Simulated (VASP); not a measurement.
# LiC48 (a cell with a defect) in VASP: single point with PBE

Aim: the single point of LiC48 (a cell with a defect) with PBE.

Everything below comes from runs of VASP 6.6.1. Logs are shortened: lines on timing, memory, paths and dates and some standing lists are left out, and cuts for length are marked.

## (1) The cell of the first run

The cell holds a defect, 49 atoms: a = 8.025 Å, b = 8.025 Å, c = 8.556 Å, α = 105.46°, β = 105.46°, γ = 115.57°.

## (2) Single point, PBE, collinear spin, zero start

The input, INCAR:

```
PREC = Accurate
ENCUT = 650
EDIFF = 1E-6
ISMEAR = 0
SIGMA = 0.05
LREAL = Auto
LASPH = T
NELM = 200
ALGO = Normal
ISIF = 2
LWAVE = F
LCHARG = T
ISPIN = 2
MAGMOM = 0 0 0 0 0 0 0 0 0 0 0 0 0 0 0 0 0 0 0 0 0 0 0 0 0 0 0 0 0 0 0 0 0 0 0 0 0 0 0 0 0 0 0 0 0 0 0 0 0
LORBIT = 11
GGA = PE
LVHAR = T
NBANDS = 132
GGA_COMPAT = F
KPAR = 2
NCORE = 2
```

The input, KPOINTS:

```
Automatic mesh
0
Gamma
  2 2 2
```

The input, POSCAR:

```
LiC48
1.0
    3.7050000000     -2.1390830000     -6.7900000000
    3.7050000000     -2.1390830000      6.7900000000
   -7.4100000000     -4.2781650000      0.0000000000
C Li
48 1
Direct
    0.0111146243      0.0056929350     -0.0009667838
    0.5158784159      0.5006285936     -0.0001708898
    0.6835860591      0.6679286838      0.8323838707
    0.1774907337      0.1704628834      0.8323486666
    0.3485372879      0.3330432120      0.6648896422
    0.8444940699      0.8390226760      0.6657260706
    0.0109232535      0.0052076419      0.4988823807
    0.5124330087      0.5040009088      0.4980425455
    0.6778764813      0.6719705364      0.3325325895
    0.1777482916      0.1717470194      0.3322245500
    0.3443774732      0.3386806388      0.1658626756
    0.8467088738      0.8384018634      0.1666843163
    0.7383561125      0.2478836098      0.0006946676
    0.2324591465      0.7531257251      0.0013488376
    0.3992449202      0.9211217348      0.8339552521
    0.9033071338      0.4151912857      0.8339159249
    0.0651467830      0.5858053795      0.6666600885
    0.5716321267      0.0811321318      0.6672599172
    0.7378419992      0.2473839881      0.5003811241
    0.2361150831      0.7494268169      0.5001642162
    0.4047216752      0.9144793020      0.3341577891
    0.9045515216      0.4142618208      0.3338035797
    0.0713882121      0.5810146365      0.1675165999
    0.5698181582      0.0832110292      0.1677007997
    0.1769775063      0.1720787484     -0.0010228589
    0.6830815203      0.6681017628     -0.0001800641
    0.8460547037      0.8383965393      0.8323959724
    0.3478195261      0.3336567789      0.8323628311
    0.5157553424      0.5005462334      0.6649345976
    1.0103926829      0.0054630628      0.6657685151
    0.1780788500      0.1700070129      0.4982743920
    0.6776656597      0.6719110039      0.4987632610
    0.8446116764      0.8389249641      0.3326100445
    0.3443963289      0.3386141394      0.3321613270
    0.5121032124      0.5041881480      0.1665018168
    1.0112605331      0.0055432801      0.1660139590
    0.5695650702      0.0841596727      0.0009646002
    0.0692525017      0.5827629633      0.0008073957
    0.2278456664      0.7577690564      0.8340322343
    0.7385086920      0.2475375892      0.8339726674
    0.9024235961      0.4159071279      0.6671002348
    0.4025472496      0.9171194336      0.6669435369
    0.5723008884      0.0803021079      0.5005549232
    0.0689500356      0.5831940657      0.5001018624
    0.2380617296      0.7478641653      0.3339492818
    0.7380178003      0.2478234436      0.3339416878
    0.9057314737      0.4137882838      0.1674556768
    0.4027555122      0.9171277385      0.1678916351
    0.3922161016      0.6253916334      0.8315154840
```

Potentials or basis: VASP PAW PBE potentials, release 64 (C, Li_sv).

On the command line:

```sh
$ cat potpaw_PBE.64/C/POTCAR potpaw_PBE.64/Li_sv/POTCAR > POTCAR
$ mpirun -np 4 vasp_std > vasp.out
```

OUTCAR:

```text
PREC = Accurate
   ENCUT = 650
   EDIFF = 1E-6
   ISMEAR = 0
   LREAL = Auto
   LASPH = T
   NELM = 200
   ISIF = 2
   ISPIN = 2
   LORBIT = 11
   GGA = PE

 ion  position               nearest neighbor table
   1  0.011  0.006  0.999-  25 1.42  27 1.42  36 1.43
   2  0.516  0.501  1.000-  35 1.43  26 1.43  28 1.43  49 2.22
   3  0.684  0.668  0.832-  27 1.43  26 1.43  29 1.43  49 2.21
   4  0.177  0.170  0.832-  30 1.42  25 1.42  28 1.43
   5  0.349  0.333  0.665-  31 1.43  29 1.43  28 1.43  49 2.21
   6  0.844  0.839  0.666-  30 1.42  27 1.42  32 1.43
   7  0.011  0.005  0.499-  33 1.42  31 1.42  30 1.43
   8  0.512  0.504  0.498-  32 1.42  34 1.42  29 1.43
   9  0.678  0.672  0.333-  32 1.42  35 1.42  33 1.43
  10  0.178  0.172  0.332-  36 1.42  31 1.42  34 1.43
  11  0.344  0.339  0.166-  35 1.42  34 1.42  25 1.43
[... 22 lines left out ...]
  34  0.344  0.339  0.332-  11 1.42   8 1.42  10 1.43
  35  0.512  0.504  0.167-  11 1.42   9 1.42   2 1.43
  36  0.011  0.006  0.166-  12 1.42  10 1.42   1 1.43
  37  0.570  0.084  0.001-  13 1.42  24 1.43  15 1.43
  38  0.069  0.583  0.001-  14 1.43  23 1.43  16 1.43
  39  0.228  0.758  0.834-  14 1.43  17 1.43  15 1.43  49 2.02
  40  0.739  0.248  0.834-  16 1.42  13 1.43  18 1.43
  41  0.902  0.416  0.667-  17 1.43  19 1.43  16 1.43
  42  0.403  0.917  0.667-  18 1.42  20 1.43  15 1.43
  43  0.572  0.080  0.501-  19 1.42  21 1.43  18 1.43
  44  0.069  0.583  0.500-  22 1.42  20 1.43  17 1.43
  45  0.238  0.748  0.334-  20 1.42  21 1.42  23 1.43
  46  0.738  0.248  0.334-  24 1.42  22 1.43  19 1.43
  47  0.906  0.414  0.167-  23 1.42  22 1.42  13 1.43
  48  0.403  0.917  0.168-  21 1.42  24 1.43  14 1.43
  49  0.392  0.625  0.832-  39 2.02  29 2.21   3 2.21  26 2.21  28 2.21   5 2.21   2 2.22

  LATTYP: Found a face centered orthorhombic cell.
 ALAT       =     8.5563312420
 B/A-ratio  =     1.5871288308
 C/A-ratio  =     1.7320507074

  Lattice vectors:

 A1 = (  -3.7050000000,  -6.4172480000,   6.7900000000)
 A2 = (  -0.0000000000,  -8.5563310000,   0.0000000000)
 A3 = (   3.7050000000,  -2.1390830000,   6.7900000000)

Analysis of symmetry for initial positions (statically):
=====================================================================
 Subroutine PRICEL returns:
 Original cell was already a primitive cell.

 Routine SETGRP: Setting up the symmetry group for a
 face centered orthorhombic supercell.

 Subroutine GETGRP returns: Found  1 space group operations
 (whereof  1 operations were pure point group operations)
 out of a pool of  8 trial point group operations.

The static configuration has the point symmetry C_1 .

Analysis of symmetry for dynamics (positions and initial velocities):
=====================================================================
 Subroutine PRICEL returns:
 Original cell was already a primitive cell.

 Routine SETGRP: Setting up the symmetry group for a
 face centered orthorhombic supercell.

 Subroutine GETGRP returns: Found  1 space group operations
 (whereof  1 operations were pure point group operations)
 out of a pool of  8 trial point group operations.

The dynamic configuration has the point symmetry C_1 .

Analysis of structural, dynamic, and magnetic symmetry:
=====================================================================
 Subroutine PRICEL returns:
 Original cell was already a primitive cell.

 Routine SETGRP: Setting up the symmetry group for a
 face centered orthorhombic supercell.

 Subroutine GETGRP returns: Found  1 space group operations
 (whereof  1 operations were pure point group operations)
 out of a pool of  8 trial point group operations.

The overall configuration has the point symmetry C_1 .

 Subroutine INISYM returns: Found  1 space group operations
 (whereof  1 operations are pure point group operations),
[... 153 lines left out ...]
  0.000000  0.000000  0.500000      1.000000
  0.500000  0.500000  0.500000      1.000000
   k-points           NKPTS =      8   k-points in BZ     NKDIM =      8   number of bands    NBANDS=    132
   number of dos      NEDOS =    301   number of ions     NIONS =     49
   total plane-waves  NPLWV = 352800
   dimension x,y,z NGX =    70 NGY =   70 NGZ =   72
   dimension x,y,z NGXF=   140 NGYF=  140 NGZF=  144
   ions per type =              48   1
   NGX,Y,Z   is equivalent  to a cutoff of  14.50, 14.50, 13.99 a.u.
   NGXF,Y,Z  is equivalent  to a cutoff of  29.00, 29.00, 27.98 a.u.
 SYSTEM =  unknown system
   PREC   = accura    normal or accurate (medium, high low for compatibility)
   ISTART =      0    job   : 0-new  1-cont  2-samecut
   ICHARG =      2    charge: 1-file 2-atom 10-const
   ISPIN  =      2    spin polarized calculation?
   LNONCOLLINEAR =      F non collinear calculations
   LSORBIT =      F    spin-orbit coupling
   LASPH  =      T    aspherical Exc in radial PAW
   ENCUT  =  650.0 eV  47.77 Ry    6.91 a.u.  16.68 16.68 17.79*2*pi/ulx,y,z
   NELM   =    200;   NELMIN=  2; NELMDL= -5     # of ELM steps
   EDIFF  = 0.1E-05   stopping-criterion for ELM
   LREAL  =      T    real-space projection
   EDIFFG = 0.1E-04   stopping-criterion for IOM
   NSW    =      0    number of steps for IOM
   IBRION =     -1    ionic relax: 0-MD 1-quasi-New 2-CG
   NFREE  =      0    steps in history (QN), initial steepest desc. (CG)
   ISIF   =      2    stress and relaxation
   ISYM   =      2    0-nonsym 1-usesym 2-fastsym
   POTIM  = 0.5000    time-step for ionic-motion
   TEBEG  =    0.0;   TEEND  =   0.0 temperature during run
   PSTRESS=    0.0 pullay stress
   NELECT =     195.0000    total number of electrons
   NUPDOWN=      -1.0000    fix difference up-down
   EMIN   =  10.00;   EMAX   =-10.00  energy-range for DOS
   EFERMI =   0.00;   METHOD = LEGACY
   ISMEAR =     0;   SIGMA  =   0.05  broadening in eV -4-tet -1-fermi 0-gaus
   EFERMI_NEDOS =   21; number of points for ismear=-14 and -15
   IALGO  =     38    algorithm
   IMIX   =      4    mixing-type and parameters
     AMIX     =   0.40;   BMIX     =  1.00
     AMIX_MAG =   1.60;   BMIX_MAG =  1.00
  volume/ion in A,a.u.               =       8.79        59.29
  Fermi-wavevector in a.u.,A,eV,Ry     =   1.257268  2.375892 21.507038  1.580723
  Thomas-Fermi vector in A             =   2.390935
   LORBIT       =     11    0 simple, 1 ext, 2 COOP (PROOUT), +10 PAW based schemes
   GGA     = PE    functional components
   LHFCALC =     F    Hartree Fock is set to
   AEXX    =    0.0000 exact exchange contribution
   IVDW    =     0    specifies the selected vdW correction
   LEPSILON=     F    determine dielectric tensor
   LRPA    =     F    only Hartree local field effects (RPA)
 spin polarized calculation
 Gauss-broadening in eV      SIGMA  =   0.05
  energy-cutoff  :      650.00
  volume of cell :      430.50
 maximum number of plane-waves:     16230
 NGX is ok and might be reduce to    70

 number of electron     195.0000000 magnetization       0.0000000

 number of electron     194.9999998 magnetization      -0.0005325

 Free energy of the ion-electron system (eV)
  ---------------------------------------------------
  ext. energy  EPLUGINS =         0.00000000
  ---------------------------------------------------
  free energy    TOTEN  =      -444.14863392 eV

  energy without entropy =     -444.13616816  energy(sigma->0) =     -444.14240104

 E-fermi :   4.7637     XC(G=0): -10.3131

 val. band max:        4.7472995981   @ k =   0.0000   0.0000   0.0000
 cond. band min:       4.7662482494   @ k =   0.5000   0.5000   0.0000
 fundamental gap:      0.0189486513
 Fermi energy:         4.7636774043

 spin component 1

 k-point     1 :       0.0000    0.0000    0.0000
  band No.  band energies     occupation
      1     -42.0281      1.00000
      2     -14.9010      1.00000
      3     -14.6203      1.00000
      4     -13.0275      1.00000
      5     -12.9577      1.00000
      6     -12.9420      1.00000
[... 885 lines left out ...]
    108       8.0242      0.00000
    109       8.0291      0.00000
 Fermi energy:         4.7636774043

 spin component 2

 k-point     1 :       0.0000    0.0000    0.0000
  band No.  band energies     occupation
      1     -42.0281      1.00000
      2     -14.9010      1.00000
      3     -14.6203      1.00000
      4     -13.0275      1.00000
      5     -12.9577      1.00000
      6     -12.9420      1.00000
[... 885 lines left out ...]
    108       8.0242      0.00000
    109       8.0290      0.00000
 [bands above 109 left out]

------------------------ aborting loop because EDIFF is reached ----------------------------------------

  FORCE on cell =-STRESS in cart. coord.  units (eV):
  Direction    XX          YY          ZZ          XY          YZ          ZX
  --------------------------------------------------------------------------------------
  -------------------------------------------------------------------------------------
  Total       -0.6097060      0.4779196      8.3638785      1.0938825     -0.0203782     -0.0256420
  in kB       -2.2691097      1.7786475     31.1273923      4.0710430     -0.0758405     -0.0954305
  external PRESSURE =      10.2123101 kB  Pullay stress =       0.0000000 kB

 VOLUME and BASIS-vectors are now :
 -----------------------------------------------------------------------------
  energy-cutoff  :      650.00
  volume of cell :      430.50
      direct lattice vectors                 reciprocal lattice vectors
     3.705000000 -2.139083000 -6.790000000     0.067476375 -0.116872524 -0.073637703
     3.705000000 -2.139083000  6.790000000     0.067476375 -0.116872524  0.073637703
    -7.410000000 -4.278165000  0.000000000    -0.067476391 -0.116872524  0.000000000

 POSITION                                       TOTAL-FORCE (eV/Angst)
 -----------------------------------------------------------------------------------
     -7.34056     -4.30998     -0.03681        -0.005378     -0.002283     -0.000931
     -3.64258     -6.45183     -0.10355         0.007075      0.004371      0.001371
     -1.16060     -6.45208     -0.10631        -0.011622      0.009575      0.010374
     -4.87854     -4.30523     -0.04772        -0.011818     -0.002216     -0.000107
     -2.40158     -4.30246     -0.10520        -0.001405     -0.014674      0.002926
      1.30440     -6.44927     -0.03715        -0.002313      0.005625      0.001550
[... 41 lines left out ...]
      3.64609     -3.54161      3.49259         0.013899      0.001540     -0.001674
     -2.39129     -5.73411      1.58326         0.013335     -0.008687     -0.058588
 -----------------------------------------------------------------------------------
    total drift:                               -0.005342     -0.000621     -0.004801

  FREE ENERGIE OF THE ION-ELECTRON SYSTEM (eV)
  ---------------------------------------------------
  free  energy   TOTEN  =      -444.1486339173 eV

  energy  without entropy=     -444.1361681614  energy(sigma->0) =     -444.14240104

 total charge

# of ion       s       p       d       tot
------------------------------------------
    1        0.861   1.783   0.000   2.644
    2        0.858   1.784   0.000   2.642
    3        0.858   1.785   0.000   2.643
    4        0.860   1.784   0.000   2.644
    5        0.858   1.785   0.000   2.642
    6        0.861   1.783   0.000   2.644
[... 41 lines left out ...]
   48        0.858   1.789   0.000   2.647
   49        2.023   0.072   0.000   2.095
--------------------------------------------------
tot         43.250  85.875   0.000 129.124

 magnetization (x)

# of ion       s       p       d       tot
------------------------------------------
    1        0.000   0.000   0.000   0.000
    2        0.000   0.000   0.000   0.000
    3        0.000   0.000   0.000   0.000
    4        0.000   0.000   0.000   0.000
    5        0.000   0.000   0.000   0.000
    6        0.000   0.000   0.000   0.000
[... 41 lines left out ...]
   48       -0.000  -0.000   0.000  -0.000
   49       -0.000   0.000   0.000  -0.000
--------------------------------------------------
tot         -0.000  -0.000   0.000  -0.000
```

Run time: 10 min. Hardware: 4 MPI ranks of AMD EPYC 7R13 (Zen 3), shared host; peak memory 0.8 GiB.

What came out:

| Property | Result |
| --- | --- |
| Free energy | -444.1486 eV |
| Pressure | 1.0 GPa |
| Largest force | 0.061 eV/Å |
| Net moment | 0.00 μB per cell |
| Valence electrons inside the program's atomic spheres | C 2.64, 2.65, 2.66 (each value once); Li 2.10 |

Forces on the atoms (eV/Å):
```
C   -0.005 -0.002 -0.001
C    0.007  0.004  0.001
C   -0.012  0.010  0.010
C   -0.012 -0.002  0.000
C   -0.001 -0.015  0.003
C   -0.002  0.006  0.002
C    0.008  0.012 -0.002
C    0.013  0.007  0.000
C   -0.007  0.004  0.000
C   -0.007  0.003  0.000
C    0.000 -0.017  0.002
C   -0.009 -0.016  0.004
C   -0.012  0.009  0.002
C   -0.008  0.003  0.009
C    0.008 -0.014  0.000
C   -0.015 -0.009 -0.002
C   -0.011  0.006  0.008
C   -0.017 -0.003  0.000
C   -0.004 -0.007 -0.004
C   -0.008 -0.008 -0.005
C   -0.013  0.001 -0.001
C   -0.011  0.004  0.001
C   -0.008  0.000 -0.010
C   -0.001 -0.006 -0.008
C   -0.001  0.003  0.004
C   -0.006  0.011 -0.002
C    0.013 -0.004  0.002
C   -0.004 -0.002 -0.009
C   -0.010 -0.001 -0.001
C   -0.007  0.001  0.002
C    0.008  0.023 -0.002
C   -0.004  0.007  0.006
C    0.000  0.000  0.001
C    0.010  0.000  0.001
C   -0.011 -0.013 -0.002
C   -0.001  0.001  0.005
C    0.012  0.001 -0.005
C    0.015  0.001  0.001
C    0.006  0.005  0.051
C    0.009  0.001  0.003
C    0.013 -0.005 -0.002
C    0.012 -0.011 -0.007
C    0.003  0.004  0.002
C    0.008  0.007  0.003
C    0.009  0.000  0.002
C    0.014 -0.006  0.000
C    0.012  0.015  0.000
C    0.014  0.002 -0.002
Li   0.013 -0.009 -0.059
```

Stress tensor (GPa, compression positive):
```
-0.23  0.41 -0.01
 0.41  0.18 -0.01
-0.01 -0.01  3.11
```

Caveat: the k points lie up to 0.48 Å⁻¹ apart; no moment was typed at the start, so none could form.
